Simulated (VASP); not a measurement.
Crystal: AlAs.

```
As Al
1.0
     0.00000    2.83040    2.83040
     2.83040    0.00000    2.83040
     2.83040    2.83040    0.00000
As Al
1 1
Direct
  0.75000 0.75000 0.75000
  0.00000 0.00000 0.00000
```

```yaml
Program: VASP 6.6.1
Task: relaxation of cell and atoms
Functional: revPBE
Potentials_or_basis: VASP PAW PBE potentials, release 64 (As, Al)
Cutoff: 500 eV
k_mesh: 8 × 8 × 8
Occupations: fermi-dirac, width 0.05 eV
Spin: no spin polarisation
```

At the start: pressure 3.9 GPa; volume 22.67 Å³/atom.

Task: Where does the relaxation end?

Result: Over 3 steps the energy falls by 14.4 meV/atom and the volume is 23.92 Å³/atom (+5.5 %); space group F-43m (No. 216, to 0.1 Å) before and after.

Step by step:
```tsv
step	energy change (eV)	largest force (eV/Å)	pressure (GPa)	volume (Å³)
1	0.0000	0.0000	3.88	45.35
2	-0.0228	0.0000	-1.53	49.05
3	-0.0287	0.0000	0.01	47.83
```

Final structure:
```
As Al
1.0
     0.00000    2.88118    2.88118
     2.88118    0.00000    2.88118
     2.88118    2.88118    0.00000
As Al
1 1
Direct
  0.75000 0.75000 0.75000
  0.00000 0.00000 0.00000
```

Caveat: the PAW data sets were made with another functional, which shifts forces and pressure a little.

Run time: the revPBE cell relaxation behind this (2 atoms in its input) needed 13 s on one MPI rank of AMD EPYC 9R45 (Zen 5). Command: `mpirun -np 1 vasp_std > vasp.out`. The host was shared with other jobs, which can slow a run.
